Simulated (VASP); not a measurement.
# ZrSi3O8 (Pmm2) in VASP: relaxation of cell and atoms with PBEsol

Aim: the relaxation of cell and atoms of ZrSi3O8 with PBEsol.

Everything below comes from runs of VASP 6.6.1. Logs are shortened: lines on timing, memory, paths and dates and some standing lists are left out, and cuts for length are marked.

**1. The cell of the first run**

The structure is orthorhombic, space group Pmm2 (No. 25). Conventional cell: a = 3.552 Å, b = 5.772 Å, c = 6.357 Å, α = 90.00°, β = 90.00°, γ = 90.00°. Si (site symmetry m) has 6 O at 1.68 to 2.13 Å within 2.2 Å. Within 2.2 Å of Si (site symmetry mm2) lie 6 O at 1.66 to 2.02 Å. Within 2.2 Å of O (site symmetry m) lie 1 Si at 1.66 Å and 1 Zr at 1.90 Å. Within 2.5 Å of O (site symmetry m) lie 3 Si at 1.87 to 2.02 Å and 1 Zr at 2.38 Å and 4 O at 2.44 to 2.50 Å. Within 2.5 Å of O (site symmetry mm2) lie 4 Si at 1.85 to 2.13 Å and 5 O at 2.44 to 2.48 Å. O (site symmetry mm2) has 2 Si at 1.68 Å within 2.2 Å. Within 2.7 Å of O (site symmetry mm2) lie 2 Zr at 2.02 Å and 2 Si at 2.03 Å and 5 O at 2.35 to 2.50 Å. O (site symmetry mm2) has 2 Si at 1.73 Å and 1 O at 2.35 Å within 2.4 Å.

**2. Relaxation of cell and atoms, PBEsol**

INCAR reads:

```
PREC     = Accurate       # precision mode
ENCUT    = 600            # plane-wave cutoff, eV
EDIFF    = 1E-6           # SCF threshold, eV
ISMEAR   = -1             # smearing method
SIGMA    = 0.02           # smearing width, eV
LREAL    = False          # projectors in reciprocal space
LASPH    = True           # aspherical terms in the spheres
NELM     = 80             # most SCF steps
ALGO     = Normal         # electronic algorithm
ISIF     = 3              # what is computed and relaxed
LWAVE    = False          # write WAVECAR
LCHARG   = False          # write CHGCAR
GGA      = PS             # functional
IBRION   = 2              # ionic algorithm
NSW      = 80             # ionic steps
EDIFFG   = -0.005         # ionic threshold
```

KPOINTS reads:

```
regular mesh
0
Gamma
  6 4 4
```

POSCAR reads:

```
ZrSi3O8
1.0
    3.5521613993      0.0000000000      0.0000000000
    0.0000000000      5.7722542389      0.0000000000
    0.0000000000      0.0000000000      6.3571300053
Si O Zr
3 8 1
Direct
    0.0000000000      0.7529916466      0.0758746468
    0.5000000000      0.0000000000      0.4043103982
    0.0000000000      0.2470083534      0.0758746468
    0.5000000000      0.7928574101      0.5860746842
    0.5000000000      0.7678944465      0.1666384695
    0.0000000000      0.0000000000      0.3249719216
    0.0000000000      0.0000000000      0.9354708330
    0.5000000000      0.2071425899      0.5860746842
    0.5000000000      0.2321055535      0.1666384695
    0.0000000000      0.5000000000      0.2981887845
    0.0000000000      0.5000000000      0.9293114684
    0.5000000000      0.5000000000      0.4505709934
```

Potentials or basis: VASP PAW PBE potentials, release 64 (Si, O, Zr_sv).

The run is started by

```bash
cat potpaw_PBE.64/Si/POTCAR potpaw_PBE.64/O/POTCAR potpaw_PBE.64/Zr_sv/POTCAR > POTCAR
mpirun -np 1 vasp_std > vasp.out
```

OUTCAR:

```text
PREC = Accurate
   ENCUT = 600
   EDIFF = 1E-6
   ISMEAR = -1
   LREAL = False
   LASPH = True
   NELM = 80
   ISIF = 3
   GGA = PS
   IBRION = 2
   NSW = 80
   EDIFFG = -0.005

 ion  position               nearest neighbor table
   1  0.000  0.753  0.076-   7 1.68  11 1.73   5 1.87   5 1.87  10 2.03   6 2.13   3 2.85   3 2.92
                             2 3.09   2 3.09  12 3.31  12 3.31
   2  0.500  0.000  0.404-   4 1.66   8 1.66   6 1.85   6 1.85   9 2.02   5 2.02  12 2.90  12 2.90
                             1 3.09   1 3.09   3 3.09   3 3.09
   3  0.000  0.247  0.076-   7 1.68  11 1.73   9 1.87   9 1.87  10 2.03   6 2.13   1 2.85   1 2.92
                             2 3.09   2 3.09  12 3.31  12 3.31
   4  0.500  0.793  0.586-   2 1.66  12 1.90
   5  0.500  0.768  0.167-   1 1.87   1 1.87   2 2.02  12 2.38
   6  0.000  0.000  0.325-   2 1.85   2 1.85   3 2.13   1 2.13
   7  0.000  0.000  0.935-   1 1.68   3 1.68
   8  0.500  0.207  0.586-   2 1.66  12 1.90
   9  0.500  0.232  0.167-   3 1.87   3 1.87   2 2.02  12 2.38
  10  0.000  0.500  0.298-  12 2.02  12 2.02   1 2.03   3 2.03
  11  0.000  0.500  0.929-   1 1.73   3 1.73
  12  0.500  0.500  0.451-   4 1.90   8 1.90  10 2.02  10 2.02   5 2.38   9 2.38   2 2.90   2 2.90
                             3 3.31   1 3.31   3 3.31   1 3.31

  LATTYP: Found a simple orthorhombic cell.
 ALAT       =     3.5521613993
 B/A-ratio  =     1.6249977380
 C/A-ratio  =     1.7896512266

  Lattice vectors:

 A1 = (   3.5521613993,   0.0000000000,   0.0000000000)
 A2 = (   0.0000000000,   5.7722542389,   0.0000000000)
 A3 = (   0.0000000000,   0.0000000000,   6.3571300053)

Analysis of symmetry for initial positions (statically):
=====================================================================
 Subroutine PRICEL returns:
 Original cell was already a primitive cell.

 Routine SETGRP: Setting up the symmetry group for a
 simple orthorhombic supercell.

 Subroutine GETGRP returns: Found  4 space group operations
 (whereof  4 operations were pure point group operations)
 out of a pool of  8 trial point group operations.

The static configuration has the point symmetry C_2v.

Analysis of symmetry for dynamics (positions and initial velocities):
=====================================================================
 Subroutine PRICEL returns:
 Original cell was already a primitive cell.

 Routine SETGRP: Setting up the symmetry group for a
 simple orthorhombic supercell.

[... 139 lines left out ...]
   ISMEAR =    -1;   SIGMA  =   0.02  broadening in eV -4-tet -1-fermi 0-gaus
   EFERMI_NEDOS =   21; number of points for ismear=-14 and -15
   IALGO  =     38    algorithm
   IMIX   =      4    mixing-type and parameters
     AMIX     =   0.40;   BMIX     =  1.00
     AMIX_MAG =   1.60;   BMIX_MAG =  1.00
  volume/ion in A,a.u.               =      10.86        73.30
  Fermi-wavevector in a.u.,A,eV,Ry     =   1.343237  2.538350 24.548790  1.804285
  Thomas-Fermi vector in A             =   2.471327
   LORBIT       =      0    0 simple, 1 ext, 2 COOP (PROOUT), +10 PAW based schemes
   GGA     = PS    functional components
   LHFCALC =     F    Hartree Fock is set to
   AEXX    =    0.0000 exact exchange contribution
   IVDW    =     0    specifies the selected vdW correction
   LEPSILON=     F    determine dielectric tensor
   LRPA    =     F    only Hartree local field effects (RPA)
 conjugate gradient relaxation of ions
 non-spin polarized calculation
  energy-cutoff  :      600.00
  volume of cell :      130.35
 maximum number of plane-waves:      4396
   NGX = 15   NGY = 23   NGZ = 25

--------------------------------------- Ionic step        1  -------------------------------------------

 number of electron      72.0000017 magnetization

 Free energy of the ion-electron system (eV)
  ---------------------------------------------------
  ext. energy  EPLUGINS =         0.00000000
  ---------------------------------------------------
  free energy    TOTEN  =       -99.22991139 eV

  energy without entropy =      -99.22991139  energy(sigma->0) =      -99.22991139

------------------------ aborting loop because EDIFF is reached ----------------------------------------

  FORCE on cell =-STRESS in cart. coord.  units (eV):
  Direction    XX          YY          ZZ          XY          YZ          ZX
  --------------------------------------------------------------------------------------
  -------------------------------------------------------------------------------------
  Total       -3.5734067     -3.6921338     -3.3846041      0.0000000      0.0000000      0.0000000
  in kB      -43.9231822    -45.3825384    -41.6024802      0.0000000      0.0000000      0.0000000
  external PRESSURE =     -43.6360669 kB  Pullay stress =       0.0000000 kB
[... 119 lines left out ...]
  FREE ENERGIE OF THE ION-ELECTRON SYSTEM (eV)
  ---------------------------------------------------
  free  energy   TOTEN  =       -99.2663883830 eV

  energy  without entropy=      -99.2663883830  energy(sigma->0) =      -99.26638838

[... ionic steps 4 to 31 ...]

--------------------------------------- Ionic step       32  -------------------------------------------

 number of electron      71.9999991 magnetization

------------------------ aborting loop because EDIFF is reached ----------------------------------------
[... 87 lines left out ...]
--------------------------------------- Ionic step       34  -------------------------------------------

 number of electron      71.9999991 magnetization

 Free energy of the ion-electron system (eV)
  ---------------------------------------------------
  ext. energy  EPLUGINS =         0.00000000
  ---------------------------------------------------
  free energy    TOTEN  =       -99.38916973 eV

  energy without entropy =      -99.38916973  energy(sigma->0) =      -99.38916973

 E-fermi :   6.4588     XC(G=0): -11.6677

 val. band max:        5.8639550914   @ k =   0.3333   0.0000   0.5000
 cond. band min:       9.3677754575   @ k =   0.0000   0.0000   0.0000
 fundamental gap:      3.5038203661
 Fermi energy:         6.4588439136

 k-point     1 :       0.0000    0.0000    0.0000
  band No.  band energies     occupation
      1     -41.2098      2.00000
      2     -20.0381      2.00000
      3     -19.7481      2.00000
      4     -19.4196      2.00000
      5     -14.9606      2.00000
      6     -13.0081      2.00000
[... 1093 lines left out ...]
     42      14.2217      0.00000
     43      14.3712      0.00000

 [... further k-points ...]
[... 5 lines left out ...]
  --------------------------------------------------------------------------------------
  -------------------------------------------------------------------------------------
  Total       -0.0044213     -0.0168554      0.0115986      0.0000000      0.0000000      0.0000000
  in kB       -0.0614630     -0.2343186      0.1612401      0.0000000      0.0000000      0.0000000
  external PRESSURE =      -0.0448472 kB  Pullay stress =       0.0000000 kB
[... 27 lines left out ...]
  FREE ENERGIE OF THE ION-ELECTRON SYSTEM (eV)
  ---------------------------------------------------
  free  energy   TOTEN  =       -99.3891697327 eV

  energy  without entropy=      -99.3891697327  energy(sigma->0) =      -99.38916973

 reached required accuracy - stopping structural energy minimisation
```

OSZICAR:

```text
N       E                     dE             d eps       ncg     rms          rms(c)
DAV:   1     0.555905080372E+03    0.55591E+03   -0.42597E+04  3096   0.180E+03
DAV:   2    -0.742550965667E+02   -0.63016E+03   -0.61953E+03  4004   0.402E+02
DAV:   3    -0.110053963528E+03   -0.35799E+02   -0.35685E+02  4336   0.990E+01
[... 305 lines left out ...]
DAV:   2    -0.993891647279E+02    0.66948E-08   -0.11323E-06  1897   0.629E-03
  33 F= -.99389165E+02 E0= -.99389165E+02  d E =-.203786E-04
       N       E                     dE             d eps       ncg     rms          rms(c)
DAV:   1    -0.993891701165E+02   -0.53818E-05   -0.14440E-03  3108   0.246E-01    0.189E-02
DAV:   2    -0.993891705529E+02   -0.43642E-06   -0.37801E-05  3727   0.384E-02    0.109E-02
DAV:   3    -0.993891697327E+02    0.82024E-06   -0.23527E-06  2704   0.995E-03
  34 F= -.99389170E+02 E0= -.99389170E+02  d E =-.500471E-05
```

Run time: 44 min. Hardware: 1 thread of Intel Xeon 6975P-C (Granite Rapids), shared host; peak memory 0.4 GiB.

Results:

| Quantity | Value |
| --- | --- |
| Free energy | -99.3892 eV |
| Relaxed volume | 9.60 Å³/atom |
| Relaxed cell | a = 3.509 Å, b = 5.799 Å, c = 5.663 Å, α = 90.00°, β = 90.00°, γ = 90.00° |
| Space group after relaxing (to 0.1 Å) | Pmm2 (No. 25) |
| Energy gained by relaxing | 13.3 meV/atom |
| Ionic steps | 34 |
| Pressure after relaxing | 0.0 GPa |
| Largest force after relaxing | 0.005 eV/Å |
| Band gap on the k mesh | 3.50 eV (least direct gap 3.56 eV) |

Forces on the atoms (eV/Å):
```
Si   0.000  0.004 -0.001
Si   0.000  0.000 -0.001
Si   0.000 -0.004 -0.001
O    0.000 -0.004 -0.002
O    0.000 -0.001  0.004
O    0.000  0.000  0.001
O    0.000  0.000  0.001
O    0.000  0.004 -0.002
O    0.000  0.001  0.004
O    0.000  0.000 -0.004
O    0.000  0.000  0.000
Zr   0.000  0.000  0.002
```

The path:
```csv
step,energy change (eV),largest force (eV/Å),pressure (GPa),volume (Å³)
1,0.0000,0.1840,-4.36,130.35
2,0.0223,0.7746,5.83,124.84
3,-0.0365,0.2759,-0.08,127.88
4,-0.0370,0.5796,-0.19,127.23
5,-0.0409,0.2855,-0.15,127.54
6,-0.0458,0.1475,-0.13,127.15
7,-0.0479,0.2600,-0.10,126.69
8,-0.0514,0.2500,-0.12,126.41
9,-0.0574,0.3329,-0.14,125.58
10,-0.0614,0.2683,-0.14,125.32
11,-0.0712,0.1961,-0.13,124.57
12,-0.0810,0.3976,-0.02,123.07
13,-0.0842,0.3918,-0.05,122.84
14,-0.0934,0.3737,-0.11,122.16
15,-0.1095,0.3994,-0.18,120.79
16,-0.1285,0.5923,-0.04,118.02
17,-0.1293,0.6705,0.10,116.98
18,-0.1426,0.4248,-0.01,115.94
19,-0.1441,0.2938,-0.03,115.38
20,-0.1491,0.2106,-0.25,115.37
21,-0.1513,0.2976,-0.49,115.35
22,-0.1544,0.1617,-0.09,115.19
23,-0.1555,0.1308,0.35,115.02
24,-0.1569,0.1007,0.20,115.08
25,-0.1576,0.1684,-0.01,115.16
26,-0.1587,0.0551,-0.03,115.20
27,-0.1587,0.0476,-0.03,115.22
28,-0.1590,0.0338,0.02,115.21
29,-0.1592,0.0283,0.08,115.20
30,-0.1592,0.0183,-0.03,115.26
31,-0.1592,0.0159,-0.04,115.25
32,-0.1593,0.0120,0.02,115.24
33,-0.1593,0.0113,0.01,115.25
34,-0.1593,0.0046,0.00,115.25
```

Final structure:
```
Si O Zr
1.0
     3.50904    0.00000    0.00000
     0.00000    5.79935    0.00000
     0.00000    0.00000    5.66337
Si O Zr
3 8 1
Direct
  0.00000 0.75322 0.05861
  0.50000 0.00000 0.41869
  0.00000 0.24678 0.05861
  0.50000 0.79485 0.62115
  0.50000 0.76670 0.15901
  0.00000 0.00000 0.33429
  0.00000 0.00000 0.90748
  0.50000 0.20515 0.62115
  0.50000 0.23330 0.15901
  0.00000 0.50000 0.29681
  0.00000 0.50000 0.88513
  0.50000 0.50000 0.48004
```

Caveat: the PAW data sets were made with another functional, which shifts forces and pressure a little. A k mesh can miss the band edges.
